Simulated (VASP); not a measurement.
# H4C10N in VASP: further runs

Runs on H4C10N. Level: PBE+D3(BJ). Tasks: single point.

Everything below comes from runs of VASP 6.6.1. Logs are shortened: lines on timing, memory, paths and dates and some standing lists are left out, and cuts for length are marked.

## Step 1: The cell of the first run

The cell holds a slab with vacuum, 30 atoms: a = 5.049 Å, b = 5.049 Å, c = 16.165 Å, α = 90.00°, β = 90.00°, γ = 90.00°.

## Step 2: Single point, PBE+D3(BJ)

The input, INCAR:

```
SYSTEM = H4C10N
PREC = Accurate ; ENCUT = 520
EDIFF = 1E-6 ; ISMEAR = 0
SIGMA = 0.02 ; LREAL = Auto
LASPH = .TRUE. ; NELM = 100
ALGO = Normal ; ISIF = 2
LWAVE = .FALSE. ; LCHARG = .FALSE.
GGA = PE ; IVDW = 12
NBANDS = 70
```

The input, KPOINTS:

```
Automatic mesh
0
G
  2 2 1
  0 0 0
```

The input, POSCAR:

```
H4C10N
1.0
    5.0487420000      0.0000000000      0.0000000000
    0.0000000000      5.0487420000      0.0000000000
    0.0000000000      0.0000000000     16.1647000000
H C N
8 20 2
Direct
    0.4277867635      0.0000000000      0.0618631957
    0.0722132365      0.0000000000      0.0618631957
    0.9277869616      0.0000000000      0.0618631957
    0.5722132365      0.0000000000      0.0618631957
    0.4277867635      0.5000000000      0.0618631957
    0.0722132365      0.5000000000      0.0618631957
    0.9277869616      0.5000000000      0.0618631957
    0.5722132365      0.5000000000      0.0618631957
    0.2500000990      0.0000000000      0.1011277661
    0.7500000990      0.0000000000      0.1011277661
    0.2500000990      0.5000000000      0.1011277661
    0.7500000990      0.5000000000      0.1011277661
    0.2500000990      0.2500000990      0.1563406682
    0.7500000990      0.2500000990      0.1563406682
    0.2500000990      0.7500000990      0.1563406682
    0.7500000990      0.7500000990      0.1563406682
   -0.0047667320      0.2532718051      0.2067098059
    0.5089333145      0.2509769760      0.2089509858
    0.0048602206      0.7520455591      0.2141452672
    0.4971355241      0.7517025033      0.2159730771
    0.0031148353      0.0188874773      0.2656542961
    0.5060640849      0.0145317388      0.2707953751
   -0.0002545188      0.4898422221      0.2673267057
    0.5035194906      0.4907977076      0.2693132567
    0.2523612813      0.1180438612      0.3123790111
    0.7632939057      0.0435270806      0.3189540789
    0.2507501869      0.3929570970      0.3112663396
    0.7541300387      0.4664760053      0.3202850037
    0.8016844592      0.6317215259      0.3947617339
    0.8319189216      0.8830879059      0.3908443708
```

Potentials or basis: VASP PAW PBE potentials, release 64 (H, C, N).

Launch:

```console
cat potpaw_PBE.64/H/POTCAR potpaw_PBE.64/C/POTCAR potpaw_PBE.64/N/POTCAR > POTCAR
mpirun -np 1 vasp_std > vasp.out
```

OUTCAR:

```text
SYSTEM = H4C10N
   PREC = Accurate
   ENCUT = 520
   EDIFF = 1E-6
   ISMEAR = 0
   LREAL = Auto
   LASPH = .TRUE.
   NELM = 100
   ISIF = 2
   GGA = PE
   IVDW = 12
 IVDW          = 12

 ion  position               nearest neighbor table
   1  0.428  0.000  0.062-   4 0.73   9 1.10
   2  0.072  0.000  0.062-   3 0.73   9 1.10
   3  0.928  0.000  0.062-   2 0.73  10 1.10
   4  0.572  0.000  0.062-   1 0.73  10 1.10
   5  0.428  0.500  0.062-   8 0.73  11 1.10
   6  0.072  0.500  0.062-   7 0.73  11 1.10
   7  0.928  0.500  0.062-   6 0.73  12 1.10
   8  0.572  0.500  0.062-   5 0.73  12 1.10
   9  0.250  0.000  0.101-   1 1.10   2 1.10  15 1.55  13 1.55
  10  0.750  0.000  0.101-   4 1.10   3 1.10  16 1.55  14 1.55
  11  0.250  0.500  0.101-   5 1.10   6 1.10  13 1.55  15 1.55
  12  0.750  0.500  0.101-   8 1.10   7 1.10  14 1.55  16 1.55
  13  0.250  0.250  0.156-  17 1.52  11 1.55   9 1.55  18 1.56
  14  0.750  0.250  0.156-  17 1.48  18 1.48  12 1.55  10 1.55
[... 8 lines left out ...]
  23  1.000  0.490  0.267-  28 1.51  27 1.53  17 1.55  19 1.58
  24  0.504  0.491  0.269-  28 1.51  27 1.53  18 1.56  20 1.57
  25  0.252  0.118  0.312-  27 1.39  22 1.54  21 1.55
  26  0.763  0.044  0.319-  30 1.46  21 1.49  22 1.52
  27  0.251  0.393  0.311-  25 1.39  24 1.53  23 1.53
  28  0.754  0.466  0.320-  29 1.48  23 1.51  24 1.51
  29  0.802  0.632  0.395-  30 1.28  28 1.48
  30  0.832  0.883  0.391-  29 1.28  26 1.46

  LATTYP: Found a simple tetragonal cell.
 ALAT       =     5.0487420000
 C/A-ratio  =     3.2017282721

  Lattice vectors:

 A1 = (   5.0487420000,   0.0000000000,   0.0000000000)
 A2 = (   0.0000000000,   5.0487420000,   0.0000000000)
 A3 = (   0.0000000000,   0.0000000000,  16.1647000000)

Analysis of symmetry for initial positions (statically):
=====================================================================
 Subroutine PRICEL returns:
 Original cell was already a primitive cell.

 Routine SETGRP: Setting up the symmetry group for a
 simple tetragonal supercell.

 Subroutine GETGRP returns: Found  1 space group operations
 (whereof  1 operations were pure point group operations)
 out of a pool of 16 trial point group operations.

The static configuration has the point symmetry C_1 .

Analysis of symmetry for dynamics (positions and initial velocities):
=====================================================================
 Subroutine PRICEL returns:
 Original cell was already a primitive cell.

 Routine SETGRP: Setting up the symmetry group for a
 simple tetragonal supercell.

 Subroutine GETGRP returns: Found  1 space group operations
 (whereof  1 operations were pure point group operations)
 out of a pool of 16 trial point group operations.

The dynamic configuration has the point symmetry C_1 .

 Subroutine INISYM returns: Found  1 space group operations
 (whereof  1 operations are pure point group operations),
 and found     1 'primitive' translations

----------------------------------------------------------------------------------------

                                     Primitive cell

  volume of cell :     412.0349

  direct lattice vectors                    reciprocal lattice vectors
     5.048742000  0.000000000  0.000000000     0.198069143  0.000000000  0.000000000
     0.000000000  5.048742000  0.000000000     0.000000000  0.198069143  0.000000000
     0.000000000  0.000000000 16.164700000     0.000000000  0.000000000  0.061863196

  length of vectors
     5.048742000  5.048742000 16.164700000     0.198069143  0.198069143  0.061863196

  position of ions in fractional coordinates (direct lattice)
     0.427786764  0.000000000  0.061863196
     0.072213236  0.000000000  0.061863196
     0.927786962  0.000000000  0.061863196
     0.572213236  0.000000000  0.061863196
     0.427786764  0.500000000  0.061863196
     0.072213236  0.500000000  0.061863196
[... 22 lines left out ...]
     0.801684459  0.631721526  0.394761734
     0.831918922  0.883087906  0.390844371

  ion indices of the primitive-cell ions
   primitive index   ion index
[... 47 lines left out ...]
 Gauss-broadening in eV      SIGMA  =   0.02
  energy-cutoff  :      520.00
  volume of cell :      412.03
 maximum number of plane-waves:     11113
 NGX is ok and might be reduce to    40

 number of electron      98.0000001 magnetization

 Free energy of the ion-electron system (eV)
  ---------------------------------------------------
  ext. energy  EPLUGINS =         0.00000000
  ---------------------------------------------------
  free energy    TOTEN  =      -205.25026407 eV

  energy without entropy =     -205.25026407  energy(sigma->0) =     -205.25026407

 E-fermi :   0.3949     XC(G=0):  -5.5771

 val. band max:        0.2618594374   @ k =   0.0000   0.5000   0.0000
 cond. band min:       1.3805927687   @ k =   0.0000   0.5000   0.0000
 fundamental gap:      1.1187333313
 Fermi energy:         0.3948568478

 k-point     1 :       0.0000    0.0000    0.0000
  band No.  band energies     occupation
      1     -21.3620      2.00000
      2     -20.5531      2.00000
      3     -18.4441      2.00000
      4     -16.6825      2.00000
      5     -16.5100      2.00000
      6     -16.3569      2.00000
[... 53 lines left out ...]
     60       5.4057      0.00000
     61       5.8015      0.00000

 k-point     2 :       0.5000    0.0000    0.0000
  band No.  band energies     occupation
      1     -21.1925      2.00000
      2     -19.7873      2.00000
      3     -19.4819      2.00000
      4     -17.5712      2.00000
      5     -17.1116      2.00000
      6     -16.0030      2.00000
[... 53 lines left out ...]
     60       6.2377      0.00000
     61       6.3179      0.00000

 k-point     3 :       0.0000    0.5000    0.0000
  band No.  band energies     occupation
      1     -21.1017      2.00000
      2     -20.2215      2.00000
      3     -19.0832      2.00000
      4     -17.8855      2.00000
      5     -16.6138      2.00000
      6     -16.0901      2.00000
[... 53 lines left out ...]
     60       6.2471      0.00000
     61       6.6201      0.00000

 k-point     4 :       0.5000    0.5000    0.0000
  band No.  band energies     occupation
      1     -21.0811      2.00000
      2     -19.2584      2.00000
      3     -18.9467      2.00000
      4     -18.0352      2.00000
      5     -17.9377      2.00000
      6     -16.8609      2.00000
[... 53 lines left out ...]
     60       6.5883      0.00000
     61       7.0654      0.00000
 [bands above 61 left out]

------------------------ aborting loop because EDIFF is reached ----------------------------------------

 Edisp (eV)   -3.40971

 E8    (eV) :    -0.9805

  FORCE on cell =-STRESS in cart. coord.  units (eV):
  Direction    XX          YY          ZZ          XY          YZ          ZX
  --------------------------------------------------------------------------------------
  -------------------------------------------------------------------------------------
  Total      72.16739   -15.52601    -3.42752     1.02129    -2.37716    -3.68223
  in kB     280.61931   -60.37212   -13.32773     3.97125    -9.24346   -14.31816
  external pressure =       68.97 kB  Pullay stress =        0.00 kB

 VOLUME and BASIS-vectors are now :
 -----------------------------------------------------------------------------
  energy-cutoff  :      520.00
  volume of cell :      412.03
      direct lattice vectors                 reciprocal lattice vectors
     5.048742000  0.000000000  0.000000000     0.198069143  0.000000000  0.000000000
     0.000000000  5.048742000  0.000000000     0.000000000  0.198069143  0.000000000
     0.000000000  0.000000000 16.164700000     0.000000000  0.000000000  0.061863196

 POSITION                                       TOTAL-FORCE (eV/Angst)
 -----------------------------------------------------------------------------------
      2.15978      0.00000      1.00000        -8.948029     -0.007277      0.082400
      0.36459      0.00000      1.00000         8.936387     -0.019097      0.098314
      4.68416      0.00000      1.00000        -8.962646     -0.057402      0.080077
      2.88896      0.00000      1.00000         8.960586     -0.045268      0.080201
      2.15978      2.52437      1.00000        -8.947121      0.035002      0.067393
      0.36459      2.52437      1.00000         8.937853      0.022684      0.105530
[... 22 lines left out ...]
      4.04750      3.18940      6.38120         0.506069      0.733653     -0.123084
      4.20014      4.45848      6.31788        -1.615040     -1.018783      0.859653
 -----------------------------------------------------------------------------------
    total drift:                               -0.000368      0.007840      0.020138

  FREE ENERGIE OF THE ION-ELECTRON SYSTEM (eV)
  ---------------------------------------------------
  free  energy   TOTEN  =      -208.6599724810 eV

  energy  without entropy=     -208.6599724810  energy(sigma->0) =     -208.65997248
```

It took 5 min on 1 thread of Intel Xeon Platinum 8488C (Sapphire Rapids), shared host; peak memory 0.45 GiB.

Results:

- Free energy: -208.6600 eV
- Largest force: 8.963 eV/Å
- Band gap on the k mesh: 1.12 eV
- Dispersion energy per atom: -0.114 eV

Forces on the atoms (eV/Å):
```
H   -8.948 -0.007  0.082
H    8.936 -0.019  0.098
H   -8.963 -0.057  0.080
H    8.961 -0.045  0.080
H   -8.947  0.035  0.067
H    8.938  0.023  0.106
H   -8.960  0.059  0.091
H    8.953  0.073  0.071
C    0.104  0.002  1.074
C   -0.082 -0.177  0.938
C    0.205  0.003  1.044
C   -0.147  0.176  0.937
C    0.421  0.203 -2.186
C    0.065  0.129 -3.485
C    0.215  0.131  0.118
C    0.029  0.180  0.544
C   -0.012  0.000 -0.023
C   -0.003  0.000 -0.103
C   -0.008  0.052  0.096
C    0.052  0.015 -0.004
C    0.210  0.108  0.306
C    0.031 -0.065 -0.262
C    0.026 -0.017 -0.039
C    0.083 -0.016  0.051
C   -0.009 -0.262 -0.447
C   -0.158  0.310  0.138
C    0.038 -0.123 -0.036
C    0.077 -0.424 -0.074
N    0.506  0.734 -0.123
N   -1.615 -1.019  0.860
```

Caveat: the k points lie up to 0.62 Å⁻¹ apart; there is no dipole correction, which matters where the two faces differ.

## Step 3: Single point, PBE+D3(BJ)

The input, INCAR:

```
PREC     = Accurate       # precision mode
ENCUT    = 520            # plane-wave cutoff, eV
EDIFF    = 1E-6           # SCF threshold, eV
ISMEAR   = 0              # smearing method
SIGMA    = 0.02           # smearing width, eV
LREAL    = Auto         
LASPH    = True           # aspherical terms in the spheres
NELM     = 80             # most SCF steps
ALGO     = Normal         # electronic algorithm
ISIF     = 2              # what is computed and relaxed
LWAVE    = False          # write WAVECAR
LCHARG   = False          # write CHGCAR
GGA      = PE             # functional
IVDW     = 12             # dispersion correction
NBANDS   = 70             # bands
```

The input, KPOINTS:

```
regular mesh
0
Gamma
  2 2 1
```

The input, POSCAR:

```
H4C10N
1.0
    5.0487420000      0.0000000000      0.0000000000
    0.0000000000      5.0487420000      0.0000000000
    0.0000000000      0.0000000000     16.1647000000
H C N
8 20 2
Direct
    0.4277869616      0.0000000000      0.0618631957
    0.0722132365      0.0000000000      0.0618631957
    0.9277869616      0.0000000000      0.0618631957
    0.5722132365      0.0000000000      0.0618631957
    0.4277869616      0.5000000000      0.0618631957
    0.0722132365      0.5000000000      0.0618631957
    0.9277869616      0.5000000000      0.0618631957
    0.5722132365      0.5000000000      0.0618631957
    0.2500000990      0.0000000000      0.1011277661
    0.7500000990      0.0000000000      0.1011277661
    0.2500000990      0.5000000000      0.1011277661
    0.7500000990      0.5000000000      0.1011277661
    0.2500000990      0.2500000990      0.1563406682
    0.7500000990      0.2500000990      0.1563406682
    0.2500000990      0.7500000990      0.1563406682
    0.7500000990      0.7500000990      0.1563406682
   -0.0025333043      0.2555531655      0.2072752974
    0.5076789426      0.2519564280      0.2119816019
    0.0043151343      0.7464297047      0.2111657501
    0.4925688419      0.7501407281      0.2165313306
   -0.0178640541      0.0034632390      0.2557629897
    0.5023716799      0.0182702939      0.2798403930
   -0.0028436787      0.4945107118      0.2679941477
    0.4948248494      0.4951762241      0.2674415857
    0.2531624710      0.1404470658      0.3285640315
    0.7788771936      0.0168923268      0.3162165088
    0.2464625841      0.4124090714      0.3135647429
    0.7462504521      0.5059068180      0.3226309180
    0.7455873166      0.5461213902      0.3988408693
    1.0061882742      0.9973648881      0.3628073518
```

Potentials or basis: VASP PAW PBE potentials, release 64 (H, C, N).

Launch:

```console
cat potpaw_PBE.64/H/POTCAR potpaw_PBE.64/C/POTCAR potpaw_PBE.64/N/POTCAR > POTCAR
mpirun -np 1 vasp_std > vasp.out
```

Run time: 4.4 min. Hardware: 1 thread of Intel Xeon Platinum 8488C (Sapphire Rapids), shared host; peak memory 0.45 GiB.

The run converged. Its results:

```
Free energy                : -204.5164 eV
Largest force              : 8.952 eV/Å
Band gap on the k mesh     : 0.22 eV (least direct gap 0.28 eV)
Dispersion energy per atom : -0.115 eV
```

Forces in eV/Å, atoms in the order of the input:
```
H   -8.941  0.003  0.069
H    8.952 -0.011  0.038
H   -8.933 -0.050  0.064
H    8.918 -0.047  0.069
H   -8.940  0.005  0.005
H    8.887  0.030  0.112
H   -8.898  0.052  0.091
H    8.931  0.026  0.010
C    0.067  0.053  1.094
C   -0.129 -0.132  1.055
C    0.627 -0.043  1.143
C   -0.572  0.121  1.048
C    0.607 -0.044 -1.597
C   -0.324 -0.040 -2.584
C    0.285  0.238 -0.528
C   -0.538 -0.153 -0.197
C    0.016  0.009  0.029
C    0.002 -0.017  0.009
C    0.006  0.004  0.002
C    0.014  0.012  0.014
C   -0.023 -0.091 -0.071
C   -0.027  0.001 -0.009
C   -0.020 -0.008 -0.022
C    0.009  0.011 -0.010
C    0.069  0.000  0.041
C   -0.094  0.019  0.064
C   -0.008  0.027  0.032
C    0.027 -0.014 -0.123
N   -0.011  0.020  0.160
N    0.043  0.023 -0.007
```

Levels at points of the mesh, in eV from the valence-band top:
```tsv
k point	band 45	band 46	band 47	band 48	band 49	band 50	band 51	band 52	band 53	band 54
(0.00, 0.00, 0.00)	-2.46	-1.53	-1.49	-1.15	0.00	0.28	0.89	1.71	2.20	2.96
(0.50, 0.00, 0.00)	-3.27	-3.14	-2.44	-1.40	-0.22	0.22	0.78	2.55	2.85	3.03
(0.00, 0.50, 0.00)	-3.30	-1.46	-1.25	-1.09	-0.19	0.42	0.62	2.33	2.56	2.60
(0.50, 0.50, 0.00)	-3.50	-3.45	-3.08	-1.39	-0.32	0.45	0.78	2.25	3.01	3.45
```

Caveat: the k points lie up to 0.62 Å⁻¹ apart; there is no dipole correction, which matters where the two faces differ.

## Step 4: Single point, PBE+D3(BJ)

The input, INCAR:

```
SYSTEM = H4C10N
PREC = Accurate
ENCUT = 520
EDIFF = 1E-7
ISMEAR = 0
SIGMA = 0.02
LREAL = Auto
LASPH = .True.
NELM = 60
ALGO = Normal
ISIF = 2
LWAVE = .False.
LCHARG = .True.
GGA = PE
IVDW = 12
LELF = .True.
LVHAR = .True.
NBANDS = 70
```

The input, KPOINTS:

```
Automatic mesh
0
Gamma
  2 2 1
  0 0 0
```

The input, POSCAR:

```
H4C10N
1.0
    5.0487420000      0.0000000000      0.0000000000
    0.0000000000      5.0487420000      0.0000000000
    0.0000000000      0.0000000000     16.1647000000
H C N
8 20 2
Direct
    0.4277869616      0.0000000000      0.0618631957
    0.0722132365      0.0000000000      0.0618631957
    0.9277869616      0.0000000000      0.0618631957
    0.5722132365      0.0000000000      0.0618631957
    0.4277869616      0.5000000000      0.0618631957
    0.0722132365      0.5000000000      0.0618631957
    0.9277869616      0.5000000000      0.0618631957
    0.5722132365      0.5000000000      0.0618631957
    0.2500000990      0.0000000000      0.1011277661
    0.7500000990      0.0000000000      0.1011277661
    0.2500000990      0.5000000000      0.1011277661
    0.7500000990      0.5000000000      0.1011277661
    0.2500000990      0.2500000990      0.1563406682
    0.7500000990      0.2500000990      0.1563406682
    0.2500000990      0.7500000990      0.1563406682
    0.7500000990      0.7500000990      0.1563406682
    0.0051896096      0.2482523369      0.2059884192
    0.5061589600      0.2522325363      0.2117374897
   -0.0063483141      0.7435170979      0.2111212704
    0.4945388376      0.7578563135      0.2191375652
   -0.0275955872     -0.0012494202      0.2565240308
    0.5002909636      0.0251726074      0.2792304218
    0.0028327849      0.4861961653      0.2645870322
    0.4884392983      0.5027594993      0.2690254691
    0.2624531022      0.1531916267      0.3328021553
    0.7712893628      0.0976191693      0.3157216032
    0.2458695651      0.4176701840      0.3139025778
    0.7728028091      0.4117348440      0.3194926599
    0.6458511843      0.5666407592      0.3697600327
    1.0376624514      0.9860692030      0.3442530947
```

Launch:

```console
cat potpaw_PBE.64/H/POTCAR potpaw_PBE.64/C/POTCAR potpaw_PBE.64/N/POTCAR > POTCAR
mpirun -np 1 vasp_std > vasp.out
```

Run time: 5.4 min. Hardware: 1 thread of Intel Xeon Platinum 8488C (Sapphire Rapids), shared host; peak memory 0.45 GiB.

It converged, with:

```yaml
Free_energy: -204.5075 eV
Largest_force: 8.946 eV/Å
Band_gap_on_the_k_mesh: 1.16 eV (least direct gap 1.26 eV)
Dispersion_energy_per_atom: -0.114 eV
```

Forces in eV/Å, atoms in the order of the input:
```
H   -8.936 -0.067  0.020
H    8.889  0.022  0.118
H   -8.932 -0.011  0.072
H    8.931 -0.066  0.055
H   -8.900  0.016  0.023
H    8.911  0.059  0.112
H   -8.918  0.086  0.144
H    8.946 -0.030 -0.024
C    0.477 -0.112  1.167
C   -0.289 -0.113  1.081
C    0.574  0.074  1.164
C   -0.809  0.083  1.059
C    1.128  0.031 -2.278
C    0.162  0.023 -2.515
C   -0.289  0.322  0.125
C   -0.961 -0.327 -0.429
C   -0.004 -0.002 -0.012
C    0.011 -0.007 -0.019
C    0.018 -0.006  0.007
C    0.000  0.025 -0.008
C    0.021 -0.055 -0.106
C   -0.023 -0.016  0.019
C   -0.006  0.020 -0.010
C    0.009  0.013  0.004
C    0.087 -0.016  0.021
C   -0.046  0.032  0.050
C   -0.020  0.042  0.028
C    0.047 -0.037 -0.057
N   -0.061  0.064  0.096
N   -0.018 -0.048  0.094
```

Levels at points of the mesh, in eV from the valence-band top:
```tsv
k point	band 46	band 47	band 48	band 49	band 50	band 51	band 52	band 53
(0.00, 0.00, 0.00)	-1.58	-1.40	-1.05	0.00	1.26	1.57	1.65	2.54
(0.50, 0.00, 0.00)	-3.05	-2.51	-1.13	-0.13	1.16	1.65	2.57	2.79
(0.00, 0.50, 0.00)	-1.70	-1.17	-0.95	-0.32	1.23	1.66	2.47	2.53
(0.50, 0.50, 0.00)	-3.31	-2.52	-1.09	-0.35	1.34	1.54	2.84	3.48
```

Caveat: the k points lie up to 0.62 Å⁻¹ apart; there is no dipole correction, which matters where the two faces differ.

## Step 5: The runs side by side

```csv
cell,gap on the mesh (eV),largest force (eV/Å)
"as given, atomic positions A",1.12,8.96
"as given, atomic positions B",0.22,8.95
"as given, atomic positions C",1.16,8.95
```

Alike in all rows: task single point; level PBE+D3(BJ); potentials or basis VASP PAW PBE potentials, release 64 (H, C, N); no spin polarisation; k mesh 2 × 2 × 1; cutoff (eV) 520; smearing gaussian 0.02 eV.

Caveats: all runs use coarse meshes; there is no dipole correction, which matters where the two faces differ.

Absolute energies hang on the potentials; compare differences alone.
